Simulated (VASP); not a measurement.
# AlAs (F-43m) in VASP: further runs

Aim: see how the results for AlAs move with the level of theory and the settings. Levels: PBE exchange alone, LDA. Tasks: single point.

All numbers are computed with VASP 6.6.1; they aren't measurements. Logs are shortened: lines on timing, memory, paths and dates and some standing lists are left out, and cuts for length are marked.

## 1. The cell of the first run

It takes space group F-43m (No. 216, cubic). Conventional cell: a = 5.698 Å, b = 5.698 Å, c = 5.698 Å, α = 90.00°, β = 90.00°, γ = 90.00°. Within 3.3 Å of As (site symmetry -43m) lie 4 Al at 2.47 Å. Within 3.3 Å of Al (site symmetry -43m) lie 4 As at 2.47 Å.

## 2. Single point, PBE exchange alone

INCAR

```
SYSTEM = AlAs
PREC     = Accurate       ! precision mode
ENCUT    = 500            ! plane-wave cutoff, eV
EDIFF    = 1E-6           ! SCF threshold, eV
ISMEAR   = -1             ! smearing method
SIGMA    = 0.05           ! smearing width, eV
LREAL    = .False.        ! projectors in reciprocal space
LASPH    = .True.         ! aspherical terms in the spheres
NELM     = 120            ! most SCF steps
ALGO     = Normal         ! electronic algorithm
ISIF     = 2              ! what is computed and relaxed
LWAVE    = .False.        ! write WAVECAR
LCHARG   = .True.         ! write CHGCAR
GGA      = PE             ! functional
ALDAC    = 0.0          
AGGAC    = 0.0          
LELF     = .True.         ! ELF
LVHAR    = .True.       
NBANDS   = 11             ! bands
GGA_COMPAT= .False.
```

KPOINTS

```
regular mesh
0
Gamma
  8 8 8
  0 0 0
```

POSCAR

```
AlAs
1.0
    0.0000000000      2.8491449171      2.8491449171
    2.8491449171      0.0000000000      2.8491449171
    2.8491449171      2.8491449171      0.0000000000
As Al
1 1
Direct
    0.7500000000      0.7500000000      0.7500000000
    0.0000000000      0.0000000000      0.0000000000
```

Potentials or basis: VASP PAW PBE potentials, release 64 (As, Al).

Run with:

```bash
cat potpaw_PBE.64/As/POTCAR potpaw_PBE.64/Al/POTCAR > POTCAR
mpirun -np 1 vasp_std > vasp.out
```

OUTCAR:

```text
SYSTEM = AlAs
   PREC = Accurate
   ENCUT = 500
   EDIFF = 1E-6
   ISMEAR = -1
   LREAL = .False.
   LASPH = .True.
   NELM = 120
   ISIF = 2
   GGA = PE

 ion  position               nearest neighbor table
   1  0.750  0.750  0.750-   2 2.47   2 2.47   2 2.47   2 2.47
   2  0.000  0.000  0.000-   1 2.47   1 2.47   1 2.47   1 2.47

  LATTYP: Found a face centered cubic cell.
 ALAT       =     5.6982898342

  Lattice vectors:

 A1 = (   0.0000000000,   2.8491449171,   2.8491449171)
 A2 = (   2.8491449171,   0.0000000000,   2.8491449171)
 A3 = (   2.8491449171,   2.8491449171,   0.0000000000)

Analysis of symmetry for initial positions (statically):
=====================================================================
 Subroutine PRICEL returns:
 Original cell was already a primitive cell.

 Routine SETGRP: Setting up the symmetry group for a
 face centered cubic supercell.

 Subroutine GETGRP returns: Found 24 space group operations
 (whereof 24 operations were pure point group operations)
 out of a pool of 48 trial point group operations.

The static configuration has the point symmetry T_d .

Analysis of symmetry for dynamics (positions and initial velocities):
=====================================================================
 Subroutine PRICEL returns:
 Original cell was already a primitive cell.

 Routine SETGRP: Setting up the symmetry group for a
 face centered cubic supercell.

 Subroutine GETGRP returns: Found 24 space group operations
 (whereof 24 operations were pure point group operations)
 out of a pool of 48 trial point group operations.

The dynamic configuration has the point symmetry T_d .

 Subroutine INISYM returns: Found 24 space group operations
 (whereof 24 operations are pure point group operations),
 and found     1 'primitive' translations

----------------------------------------------------------------------------------------

                                     Primitive cell

  volume of cell :      46.2566

  direct lattice vectors                    reciprocal lattice vectors
     0.000000000  2.849144917  2.849144917    -0.175491249  0.175491249  0.175491249
     2.849144917  0.000000000  2.849144917     0.175491249 -0.175491249  0.175491249
     2.849144917  2.849144917  0.000000000     0.175491249  0.175491249 -0.175491249

  length of vectors
     4.029299383  4.029299383  4.029299383     0.303959760  0.303959760  0.303959760

  position of ions in fractional coordinates (direct lattice)
     0.750000000  0.750000000  0.750000000
[... 80 lines left out ...]
   EDIFFG = 0.1E-04   stopping-criterion for IOM
   NSW    =      0    number of steps for IOM
   IBRION =     -1    ionic relax: 0-MD 1-quasi-New 2-CG
   NFREE  =      0    steps in history (QN), initial steepest desc. (CG)
   ISIF   =      2    stress and relaxation
   ISYM   =      2    0-nonsym 1-usesym 2-fastsym
   POTIM  = 0.5000    time-step for ionic-motion
   TEBEG  =    0.0;   TEEND  =   0.0 temperature during run
   PSTRESS=    0.0 pullay stress
   NELECT =       8.0000    total number of electrons
   NUPDOWN=      -1.0000    fix difference up-down
   EMIN   =  10.00;   EMAX   =-10.00  energy-range for DOS
   EFERMI =   0.00;   METHOD = LEGACY
   ISMEAR =    -1;   SIGMA  =   0.05  broadening in eV -4-tet -1-fermi 0-gaus
   EFERMI_NEDOS =   21; number of points for ismear=-14 and -15
   IALGO  =     38    algorithm
   IMIX   =      4    mixing-type and parameters
     AMIX     =   0.40;   BMIX     =  1.00
     AMIX_MAG =   1.60;   BMIX_MAG =  1.00
  volume/ion in A,a.u.               =      23.13       156.08
  Fermi-wavevector in a.u.,A,eV,Ry     =   0.912109  1.723637 11.319281  0.831944
  Thomas-Fermi vector in A             =   2.036467
   LORBIT       =      0    0 simple, 1 ext, 2 COOP (PROOUT), +10 PAW based schemes
   GGA     = PE    functional components
   LHFCALC =     F    Hartree Fock is set to
   AEXX    =    0.0000 exact exchange contribution
   IVDW    =     0    specifies the selected vdW correction
   LEPSILON=     F    determine dielectric tensor
   LRPA    =     F    only Hartree local field effects (RPA)
 non-spin polarized calculation
  energy-cutoff  :      500.00
  volume of cell :       46.26
 maximum number of plane-waves:      1211
 NGX is ok and might be reduce to    30
   NGX = 15   NGY = 15   NGZ = 15

 number of electron       7.9999999 magnetization

 Free energy of the ion-electron system (eV)
  ---------------------------------------------------
  ext. energy  EPLUGINS =         0.00000000
  ---------------------------------------------------
  free energy    TOTEN  =        -6.67676002 eV

  energy without entropy =       -6.67676002  energy(sigma->0) =       -6.67676002

 E-fermi :   6.0150     XC(G=0):  -7.3652

 val. band max:        5.1568151470   @ k =   0.0000   0.0000   0.0000
 cond. band min:       6.8540880757   @ k =   0.5000   0.5000   0.0000
 fundamental gap:      1.6972729288
 Fermi energy:         6.0149570183

 k-point     1 :       0.0000    0.0000    0.0000
  band No.  band energies     occupation
      1      -6.5696      2.00000
      2       5.1568      2.00000
      3       5.1568      2.00000
      4       5.1568      2.00000
      5       7.1638      0.00000
      6       9.4764      0.00000
      7       9.4764      0.00000
      8       9.4764      0.00000
      9      14.1762      0.00000
     10      14.2137      0.00000
     11      14.2137      0.00000
[... 309 lines left out ...]
 k-point    24 :      -0.3750    0.2500    0.1250
  band No.  band energies     occupation
      1      -4.9627      2.00000
      2       0.0138      2.00000
      3       2.5681      2.00000
      4       3.6771      2.00000
      5       8.8748      0.00000
      6       9.5394      0.00000
      7      11.8271      0.00000
      8      12.8586      0.00000
      9      13.5559      0.00000
     10      16.2589      0.00000
     11      17.5112      0.00000

 [... further k-points ...]
[... 5 lines left out ...]
  --------------------------------------------------------------------------------------
  -------------------------------------------------------------------------------------
  Total        2.5970915      2.5970915      2.5970915     -0.0000000      0.0000000      0.0000000
  in kB       89.9547728     89.9547728     89.9547728     -0.0000000      0.0000000      0.0000000
  external PRESSURE =      89.9547728 kB  Pullay stress =       0.0000000 kB

 VOLUME and BASIS-vectors are now :
 -----------------------------------------------------------------------------
  energy-cutoff  :      500.00
  volume of cell :       46.26
      direct lattice vectors                 reciprocal lattice vectors
     0.000000000  2.849144917  2.849144917    -0.175491249  0.175491249  0.175491249
     2.849144917  0.000000000  2.849144917     0.175491249 -0.175491249  0.175491249
     2.849144917  2.849144917  0.000000000     0.175491249  0.175491249 -0.175491249

 POSITION                                       TOTAL-FORCE (eV/Angst)
 -----------------------------------------------------------------------------------
      4.27372      4.27372      4.27372        -0.000000     -0.000000     -0.000000
      0.00000      0.00000      0.00000         0.000000      0.000000      0.000000
 -----------------------------------------------------------------------------------
    total drift:                                0.000000      0.000000      0.000000

  FREE ENERGIE OF THE ION-ELECTRON SYSTEM (eV)
  ---------------------------------------------------
  free  energy   TOTEN  =        -6.6767600187 eV

  energy  without entropy=       -6.6767600176  energy(sigma->0) =       -6.67676002
```

OSZICAR:

```text
N       E                     dE             d eps       ncg     rms          rms(c)
DAV:   1     0.160581057779E+02    0.16058E+02   -0.27854E+03   638   0.521E+02
DAV:   2    -0.587956226251E+01   -0.21938E+02   -0.20900E+02   825   0.859E+01
DAV:   3    -0.686229274657E+01   -0.98273E+00   -0.98163E+00   833   0.181E+01
DAV:   4    -0.686980994751E+01   -0.75172E-02   -0.75167E-02   736   0.188E+00
DAV:   5    -0.686995938540E+01   -0.14944E-03   -0.14944E-03   790   0.255E-01    0.314E+00
DAV:   6    -0.668661952948E+01    0.18334E+00   -0.42343E-01   695   0.244E+00    0.184E+00
DAV:   7    -0.667236055981E+01    0.14259E-01   -0.19573E-01   725   0.184E+00    0.739E-01
DAV:   8    -0.667642279373E+01   -0.40622E-02   -0.17143E-02   703   0.706E-01    0.119E-01
DAV:   9    -0.667658504893E+01   -0.16226E-03   -0.47439E-04   778   0.137E-01    0.727E-02
DAV:  10    -0.667675631298E+01   -0.17126E-03   -0.23438E-04   686   0.102E-01    0.917E-03
DAV:  11    -0.667675965342E+01   -0.33404E-05   -0.26916E-05   760   0.252E-02    0.426E-03
DAV:  12    -0.667676001868E+01   -0.36526E-06   -0.21922E-06   707   0.860E-03
   1 F= -.66767600E+01 E0= -.66767600E+01  d E =-.108839E-08
```

stdout:

```text
POSCAR found type information on POSCAR AsAl
 POSCAR found :  2 types and       2 ions
 scaLAPACK will be used
 LDA part: xc-table for (Slater+PW92), standard interpolation
 POSCAR, INCAR and KPOINTS ok, starting setup
 FFT: planning ... GRIDC
 FFT: planning ... GRID_SOFT
 FFT: planning ... GRID
 WAVECAR not read
 entering main loop
```

Run time: 35 s. Hardware: 1 thread of AMD EPYC 7R13, shared host; peak memory 0.14 GiB.

Results:

- Free energy: -6.6768 eV
- Pressure: 9.0 GPa
- Band gap on the k mesh: 1.70 eV, indirect (least direct gap 2.01 eV)

## 3. Single point, LDA

This run uses another cell than the first one, of 23.58 Å³/atom, 1.020 times its volume.

INCAR

```
ALGO = Normal
EDIFF = 1E-6
ENCUT = 500
GGA = CA
GGA_COMPAT = F
ISIF = 2
ISMEAR = -1
LASPH = T
LCHARG = F
LREAL = F
LWAVE = F
NBANDS = 11
NELM = 120
PREC = Accurate
SIGMA = 0.05
```

KPOINTS

```
k-points
0
Gamma
  8 8 8
```

POSCAR

```
AlAs
1.0
    0.0000000000      2.8676463766      2.8676463766
    2.8676463766      0.0000000000      2.8676463766
    2.8676463766      2.8676463766      0.0000000000
As Al
1 1
Direct
    0.7500000000      0.7500000000      0.7500000000
    0.0000000000      0.0000000000      0.0000000000
```

Potentials or basis: VASP PAW LDA potentials, release 64 (As, Al).

Run with:

```bash
cat potpaw_LDA.64/As/POTCAR potpaw_LDA.64/Al/POTCAR > POTCAR
mpirun -np 1 vasp_std > vasp.out
```

It took 29 s on 1 thread of AMD EPYC 7R13, shared host; peak memory 0.12 GiB.

The run converged. Its results:

- Free energy: -10.4873 eV
- Pressure: -3.5 GPa
- Band gap on the k mesh: 1.40 eV, indirect (least direct gap 1.58 eV)

Levels at points of the mesh, in eV from the valence-band top:
```
           k point  band 2  band 3  band 4  band 5  band 6  band 7
(0.00, 0.00, 0.00)    0.00    0.00    0.00    1.58    4.18    4.18
(0.50, 0.00, 0.00)   -5.43   -0.80   -0.80    1.88    4.60    4.60
(0.50, 0.50, 0.00)   -5.31   -2.09   -2.09    1.40    2.19    9.90
```
